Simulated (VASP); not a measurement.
# SiC (P2_1) in VASP: single point with PBE

Aim: the single point of SiC with PBE.

Program: VASP 6.6.1. These are calculated values, not measurements. Logs are shortened: lines on timing, memory, paths and dates and some standing lists are left out, and cuts for length are marked.

**1. The cell of the first run**

It takes space group P2_1 (No. 4, monoclinic). Conventional cell: a = 3.092 Å, b = 5.074 Å, c = 5.356 Å, α = 90.00°, β = 90.00°, γ = 90.00°. Within 2.5 Å of Si (site symmetry 1) lie 4 C at 1.89 to 1.91 Å. Within 2.5 Å of Si (site symmetry 1) lie 4 C at 1.88 to 1.91 Å. Within 2.5 Å of C (site symmetry 1) lie 4 Si at 1.88 to 1.91 Å. Within 2.5 Å of C (site symmetry 1) lie 4 Si at 1.89 to 1.91 Å.

**2. Single point, PBE (atoms displaced along several vibrational modes)**

INCAR reads:

```
PREC     = Accurate       # precision mode
ENCUT    = 600            # plane-wave cutoff, eV
EDIFF    = 1E-6           # SCF threshold, eV
ISMEAR   = 0              # smearing method
SIGMA    = 0.05           # smearing width, eV
LREAL    = False          # projectors in reciprocal space
LASPH    = True           # aspherical terms in the spheres
NELM     = 120            # most SCF steps
ALGO     = Normal         # electronic algorithm
ISIF     = 2              # what is computed and relaxed
LWAVE    = False          # write WAVECAR
LCHARG   = False          # write CHGCAR
GGA      = PE             # functional
NBANDS   = 26             # bands
GGA_COMPAT= False
```

KPOINTS reads:

```
Automatic mesh
0
Gamma
  10 6 6
```

POSCAR reads:

```
SiC
1.0
   -3.0920366051      0.0000000000      0.0000000000
    0.0000000000      0.0000000000     -5.0738984830
    0.0000000000     -5.3555644989      0.0000000000
Si C
4 4
Direct
    0.5087571869      0.9954360994      0.1666666667
    0.0379972674      0.9954360994      0.6666666667
   -0.0379972674      0.4954360994      0.3333333333
    0.4912428131      0.4954360994      0.8333333333
    0.4655353485      0.6195639006      0.1666666667
   -0.0081960436      0.6195639006      0.6666666667
    0.0081960436      0.1195639006      0.3333333333
    0.5344646515      0.1195639006      0.8333333333
```

Potentials or basis: VASP PAW PBE potentials, release 64 (Si, C).

Launch:

```bash
cat potpaw_PBE.64/Si/POTCAR potpaw_PBE.64/C/POTCAR > POTCAR
mpirun -np 1 vasp_std > vasp.out
```

OUTCAR:

```text
PREC = Accurate
   ENCUT = 600
   EDIFF = 1E-6
   ISMEAR = 0
   LREAL = False
   LASPH = True
   NELM = 120
   ISIF = 2
   GGA = PE

 ion  position               nearest neighbor table
   1  0.509  0.995  0.167-   7 1.89   7 1.89   8 1.89   5 1.91   3 3.03   3 3.03   2 3.05   2 3.05
                             4 3.10   4 3.10   2 3.14   2 3.14
   2  0.038  0.995  0.667-   8 1.88   7 1.90   8 1.90   6 1.91   4 3.03   4 3.03   1 3.05   1 3.05
                             3 3.11   3 3.11   1 3.14   1 3.14
   3  0.962  0.495  0.333-   5 1.88   6 1.90   5 1.90   7 1.91   1 3.03   1 3.03   4 3.05   4 3.05
                             2 3.11   2 3.11   4 3.14   4 3.14
   4  0.491  0.495  0.833-   6 1.89   6 1.89   5 1.89   8 1.91   2 3.03   2 3.03   3 3.05   3 3.05
                             1 3.10   1 3.10   3 3.14   3 3.14
   5  0.466  0.620  0.167-   3 1.88   4 1.89   3 1.90   1 1.91
   6  0.992  0.620  0.667-   4 1.89   4 1.89   3 1.90   2 1.91
   7  0.008  0.120  0.333-   1 1.89   1 1.89   2 1.90   3 1.91
   8  0.534  0.120  0.833-   2 1.88   1 1.89   2 1.90   4 1.91

  LATTYP: Found a simple orthorhombic cell.
 ALAT       =     3.0920366051
 B/A-ratio  =     1.6409567968
 C/A-ratio  =     1.7320508076

  Lattice vectors:

 A1 = (  -3.0920366051,   0.0000000000,   0.0000000000)
 A2 = (   0.0000000000,   0.0000000000,  -5.0738984830)
 A3 = (   0.0000000000,  -5.3555644989,   0.0000000000)

Analysis of symmetry for initial positions (statically):
=====================================================================
 Subroutine PRICEL returns:
 Original cell was already a primitive cell.

 Routine SETGRP: Setting up the symmetry group for a
 simple orthorhombic supercell.

 Subroutine GETGRP returns: Found  2 space group operations
 (whereof  1 operations were pure point group operations)
 out of a pool of  8 trial point group operations.

The static configuration has the point symmetry C_1 .
 The point group associated with its full space group is C_2 .

Analysis of symmetry for dynamics (positions and initial velocities):
=====================================================================
 Subroutine PRICEL returns:
 Original cell was already a primitive cell.

 Routine SETGRP: Setting up the symmetry group for a
 simple orthorhombic supercell.

 Subroutine GETGRP returns: Found  2 space group operations
 (whereof  1 operations were pure point group operations)
 out of a pool of  8 trial point group operations.

The dynamic configuration has the point symmetry C_1 .
 The point group associated with its full space group is C_2 .

 Subroutine INISYM returns: Found  2 space group operations
 (whereof  1 operations are pure point group operations),
 and found     1 'primitive' translations

----------------------------------------------------------------------------------------

                                     Primitive cell

  volume of cell :      84.0217

  direct lattice vectors                    reciprocal lattice vectors
    -3.092036605  0.000000000  0.000000000    -0.323411436  0.000000000  0.000000000
     0.000000000  0.000000000 -5.073898483     0.000000000  0.000000000 -0.197087112
     0.000000000 -5.355564499  0.000000000     0.000000000 -0.186721680  0.000000000

  length of vectors
     3.092036605  5.073898483  5.355564499     0.323411436  0.197087112  0.186721680

  position of ions in fractional coordinates (direct lattice)
     0.508757187  0.995436099  0.166666667
     0.037997267  0.995436099  0.666666667
     0.962002733  0.495436099  0.333333333
     0.491242813  0.495436099  0.833333333
     0.465535348  0.619563901  0.166666667
     0.991803956  0.619563901  0.666666667
     0.008196044  0.119563901  0.333333333
     0.534464652  0.119563901  0.833333333

  ion indices of the primitive-cell ions
   primitive index   ion index
                 1           1
                 2           2
                 3           3
                 4           4
                 5           5
                 6           6
                 7           7
                 8           8

----------------------------------------------------------------------------------------

 KPOINTS: Automatic mesh

Automatic generation of k-mesh.
 Grid dimensions read from file:
 generate k-points for:   10    6    6

 Generating k-lattice:

  Cartesian coordinates                     Fractional coordinates (reciprocal lattice)
    -0.032341144  0.000000000  0.000000000     0.100000000  0.000000000  0.000000000
     0.000000000  0.000000000 -0.032847852     0.000000000  0.166666667  0.000000000
     0.000000000 -0.031120280  0.000000000     0.000000000  0.000000000  0.166666667

  Length of vectors
     0.032341144  0.032847852  0.031120280

  Shift w.r.t. Gamma in fractional coordinates (k-lattice)
     0.000000000  0.000000000  0.000000000

 Subroutine IBZKPT returns following result:
 ===========================================

 Found    128 irreducible k-points:

 Following reciprocal coordinates:
            Coordinates               Weight
  0.000000  0.000000  0.000000      1.000000
  0.100000  0.000000  0.000000      2.000000
  0.200000  0.000000  0.000000      2.000000
  0.300000  0.000000  0.000000      2.000000
  0.400000  0.000000  0.000000      2.000000
  0.500000  0.000000  0.000000      1.000000
[... 16 lines left out ...]
  0.400000  0.500000  0.000000      2.000000
  0.500000  0.500000  0.000000      1.000000
 [... further k-points ...]
   k-points           NKPTS =    128   k-points in BZ     NKDIM =    128   number of bands    NBANDS=     26
   number of dos      NEDOS =    301   number of ions     NIONS =      8
   total plane-waves  NPLWV =  56448
   dimension x,y,z NGX =    28 NGY =   42 NGZ =   48
   dimension x,y,z NGXF=    56 NGYF=   84 NGZF=   96
   ions per type =               4   4
   NGX,Y,Z   is equivalent  to a cutoff of  15.05, 13.76, 14.90 a.u.
   NGXF,Y,Z  is equivalent  to a cutoff of  30.11, 27.52, 29.80 a.u.
 SYSTEM =  unknown system
   PREC   = accura    normal or accurate (medium, high low for compatibility)
   ISTART =      0    job   : 0-new  1-cont  2-samecut
   ICHARG =      2    charge: 1-file 2-atom 10-const
   ISPIN  =      1    spin polarized calculation?
   LNONCOLLINEAR =      F non collinear calculations
   LSORBIT =      F    spin-orbit coupling
   LASPH  =      T    aspherical Exc in radial PAW
   ENCUT  =  600.0 eV  44.10 Ry    6.64 a.u.   6.18 10.13 10.70*2*pi/ulx,y,z
   NELM   =    120;   NELMIN=  2; NELMDL= -5     # of ELM steps
   EDIFF  = 0.1E-05   stopping-criterion for ELM
   LREAL  =      F    real-space projection
   EDIFFG = 0.1E-04   stopping-criterion for IOM
   NSW    =      0    number of steps for IOM
   IBRION =     -1    ionic relax: 0-MD 1-quasi-New 2-CG
   NFREE  =      0    steps in history (QN), initial steepest desc. (CG)
   ISIF   =      2    stress and relaxation
   ISYM   =      2    0-nonsym 1-usesym 2-fastsym
   POTIM  = 0.5000    time-step for ionic-motion
   TEBEG  =    0.0;   TEEND  =   0.0 temperature during run
   PSTRESS=    0.0 pullay stress
   NELECT =      32.0000    total number of electrons
   NUPDOWN=      -1.0000    fix difference up-down
   EMIN   =  10.00;   EMAX   =-10.00  energy-range for DOS
   EFERMI =   0.00;   METHOD = LEGACY
   ISMEAR =     0;   SIGMA  =   0.05  broadening in eV -4-tet -1-fermi 0-gaus
   EFERMI_NEDOS =   21; number of points for ismear=-14 and -15
   IALGO  =     38    algorithm
   IMIX   =      4    mixing-type and parameters
     AMIX     =   0.40;   BMIX     =  1.00
     AMIX_MAG =   1.60;   BMIX_MAG =  1.00
  volume/ion in A,a.u.               =      10.50        70.88
  Fermi-wavevector in a.u.,A,eV,Ry     =   1.186664  2.242469 19.159321  1.408170
  Thomas-Fermi vector in A             =   2.322831
   LORBIT       =      0    0 simple, 1 ext, 2 COOP (PROOUT), +10 PAW based schemes
   GGA     = PE    functional components
   LHFCALC =     F    Hartree Fock is set to
   AEXX    =    0.0000 exact exchange contribution
   IVDW    =     0    specifies the selected vdW correction
   LEPSILON=     F    determine dielectric tensor
   LRPA    =     F    only Hartree local field effects (RPA)
 non-spin polarized calculation
 Gauss-broadening in eV      SIGMA  =   0.05
  energy-cutoff  :      600.00
  volume of cell :       84.02
 maximum number of plane-waves:      2840
 NGX is ok and might be reduce to    28

 number of electron      32.0000000 magnetization

 Free energy of the ion-electron system (eV)
  ---------------------------------------------------
  ext. energy  EPLUGINS =         0.00000000
  ---------------------------------------------------
  free energy    TOTEN  =       -60.09141889 eV

  energy without entropy =      -60.09141889  energy(sigma->0) =      -60.09141889

 E-fermi :   8.4135     XC(G=0): -11.2876

 val. band max:        8.2120909831   @ k =   0.0000   0.0000   0.0000
 cond. band min:      10.3999014284   @ k =   0.3000   0.0000   0.0000
 fundamental gap:      2.1878104453
 Fermi energy:         8.4134617937

 k-point     1 :       0.0000    0.0000    0.0000
  band No.  band energies     occupation
      1      -7.3586      2.00000
      2      -4.0889      2.00000
      3      -3.8505      2.00000
      4      -2.6233      2.00000
      5      -0.5129      2.00000
      6       0.3609      2.00000
[... 18 lines left out ...]
     25      15.6381      0.00000
     26      16.7959      0.00000

 k-point     2 :       0.1000    0.0000    0.0000
  band No.  band energies     occupation
      1      -7.2299      2.00000
      2      -3.9747      2.00000
      3      -3.7406      2.00000
      4      -2.5876      2.00000
      5      -0.3951      2.00000
      6       0.4864      2.00000
[... 18 lines left out ...]
     25      15.8697      0.00000
[... 608 lines left out ...]
     25      16.7028      0.00000
     26      16.7028      0.00000

 k-point    24 :       0.5000    0.5000    0.0000
  band No.  band energies     occupation
      1      -3.4779      2.00000
      2      -3.4779      2.00000
      3      -3.3857      2.00000
      4      -3.3857      2.00000
      5       0.9037      2.00000
      6       0.9037      2.00000
[... 18 lines left out ...]
     25      17.1162      0.00000
     26      17.1414      0.00000

 [... further k-points ...]

------------------------ aborting loop because EDIFF is reached ----------------------------------------

  FORCE on cell =-STRESS in cart. coord.  units (eV):
  Direction    XX          YY          ZZ          XY          YZ          ZX
  --------------------------------------------------------------------------------------
  -------------------------------------------------------------------------------------
  Total       -0.4108233     -0.0488119     -0.1631678     -0.2749349      0.0000000      0.0000000
  in kB       -7.8338265     -0.9307746     -3.1113833     -5.2426260      0.0000000      0.0000000
  external PRESSURE =      -3.9586614 kB  Pullay stress =       0.0000000 kB

 VOLUME and BASIS-vectors are now :
 -----------------------------------------------------------------------------
  energy-cutoff  :      600.00
  volume of cell :       84.02
      direct lattice vectors                 reciprocal lattice vectors
    -3.092036605  0.000000000  0.000000000    -0.323411436  0.000000000  0.000000000
     0.000000000  0.000000000 -5.073898483     0.000000000  0.000000000 -0.197087112
     0.000000000 -5.355564499  0.000000000     0.000000000 -0.186721680  0.000000000

 POSITION                                       TOTAL-FORCE (eV/Angst)
 -----------------------------------------------------------------------------------
     -1.57310     -0.89259     -5.05074         0.181160      0.024702      0.026117
     -0.11749     -3.57038     -5.05074         0.802570      0.036101      0.019911
     -2.97455     -1.78519     -2.51379        -0.802570     -0.036101      0.019911
     -1.51894     -4.46297     -2.51379        -0.181160     -0.024702      0.026117
     -1.43945     -0.89259     -3.14360        -0.314115      0.025823     -0.024644
     -3.06669     -3.57038     -3.14360        -0.075889      0.012811     -0.021384
     -0.02534     -1.78519     -0.60666         0.075889     -0.012811     -0.021384
     -1.65258     -4.46297     -0.60666         0.314115     -0.025823     -0.024644
 -----------------------------------------------------------------------------------
    total drift:                               -0.000000      0.000000      0.001006

  FREE ENERGIE OF THE ION-ELECTRON SYSTEM (eV)
  ---------------------------------------------------
  free  energy   TOTEN  =       -60.0914188935 eV

  energy  without entropy=      -60.0914188935  energy(sigma->0) =      -60.09141889
```

Wall time 8.8 min (1 thread of Oxide Virtual Turin-like, shared host); peak memory 0.36 GiB.

What came out:

```
Free energy            : -60.0914 eV
Pressure               : -0.4 GPa
Largest force          : 0.804 eV/Å
Band gap on the k mesh : 2.19 eV
```

Forces in eV/Å, atoms in the order of the input:
```
Si   0.181  0.025  0.026
Si   0.803  0.036  0.020
Si  -0.803 -0.036  0.020
Si  -0.181 -0.025  0.026
C   -0.314  0.026 -0.025
C   -0.076  0.013 -0.021
C    0.076 -0.013 -0.021
C    0.314 -0.026 -0.025
```

Stress tensor (GPa, compression positive):
```
-0.78 -0.52  0.00
-0.52 -0.09  0.00
 0.00  0.00 -0.31
```

Levels at points of the mesh, in eV from the valence-band top:
| k point | band 12 | band 13 | band 14 | band 15 | band 16 | band 17 | band 18 | band 19 | band 20 | band 21 |
| --- | --- | --- | --- | --- | --- | --- | --- | --- | --- | --- |
| (0.00, 0.00, 0.00) | -1.43 | -1.33 | -0.28 | -0.20 | 0.00 | 2.69 | 4.07 | 4.54 | 5.83 | 6.19 |
| (0.50, 0.00, 0.00) | -4.83 | -3.05 | -3.04 | -2.72 | -2.71 | 2.99 | 3.02 | 6.58 | 6.64 | 7.43 |
| (0.00, 0.50, 0.00) | -2.29 | -0.88 | -0.88 | -0.78 | -0.78 | 3.09 | 3.09 | 5.07 | 5.07 | 5.60 |
| (0.50, 0.50, 0.00) | -4.64 | -2.21 | -2.21 | -2.05 | -2.05 | 4.46 | 4.46 | 4.75 | 4.75 | 6.50 |
| (0.00, 0.00, 0.50) | -2.59 | -1.16 | -1.12 | -0.75 | -0.70 | 3.84 | 3.93 | 5.65 | 5.66 | 6.84 |
| (0.50, 0.00, 0.50) | -3.42 | -3.37 | -3.24 | -1.36 | -1.28 | 2.54 | 2.71 | 3.74 | 4.39 | 6.51 |
| (0.00, 0.50, 0.50) | -3.04 | -1.82 | -1.82 | -1.80 | -1.80 | 4.28 | 4.28 | 4.31 | 4.31 | 7.06 |
| (0.50, 0.50, 0.50) | -2.58 | -2.40 | -2.40 | -2.30 | -2.30 | 3.06 | 3.06 | 3.14 | 3.14 | 4.98 |

Caveat: the cell differs from its parent crystal (atoms displaced along several vibrational modes).
